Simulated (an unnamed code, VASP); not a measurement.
# NaC8: VASP beside the unnamed code

```xyz
9
Lattice="4.9760 0.0000 0.0000 -2.4880 4.3093 0.0000 0.0000 0.0000 4.4860" Properties=species:S:1:pos:R:3 pbc="T T T"
Na    0.0000    0.0000    2.2430
C     1.2491    0.7212    0.0000
C     0.0000    2.8729    0.0000
C     3.7269    0.7212    0.0000
C     2.4880    2.8670    0.0000
C     0.0000    1.4423    0.0000
C    -1.2389    3.5882    0.0000
C     2.4880    1.4364    0.0000
C     1.2389    3.5882    0.0000
```

Alike in both runs: functional PBE; dispersion D3(BJ); k mesh 9 × 9 × 8; occupations gaussian, width 0.1 eV; no spin polarisation.

The unnamed code relaxed the structure, and its values are those at the end. VASP's run is a single point on that final structure, the one shown.

|  | VASP | unnamed code |
| --- | --- | --- |
| version | VASP 6.6.1 | unnamed code |
| potentials or method | VASP PAW PBE potentials, release 64 (Na_pv, C) | scalar-relativistic, plane waves, PAW |
| plane-wave cutoff (eV) | 520 | 420 |
| valence electrons in the cell | 39 | 41 |

```csv
,VASP,unnamed code,unnamed code less VASP
gap on the k mesh at the Fermi level (eV),none,none,-
pressure (GPa),0.1,0.0,-0.13
```

A gap of «none» marks a metal or a gap that the smearing closes. VASP's potentials hold 39 valence electrons a cell and the unnamed code's 41, so a difference there can come from the potentials and not from the codes.

Cost of the runs:

|  | VASP | unnamed code |
| --- | --- | --- |
| wall time | not given | 51 s |
| run on | 1 core | 1 thread |
| processor | Intel Xeon 6975P-C (Granite Rapids) | Arm Neoverse V2 |
| launch command | `mpirun -np 1 vasp_std > vasp.out` | `dft run input.yaml --threads 1 --pin off --max-ram 2048MiB --backend cpu --events-out ev --progress --plain --runs-dir out` |

Each time is that of a single run on a host shared with other jobs, which can slow it. The unnamed code's time covers its whole relaxation, of 5 steps. The unnamed code was a development build.
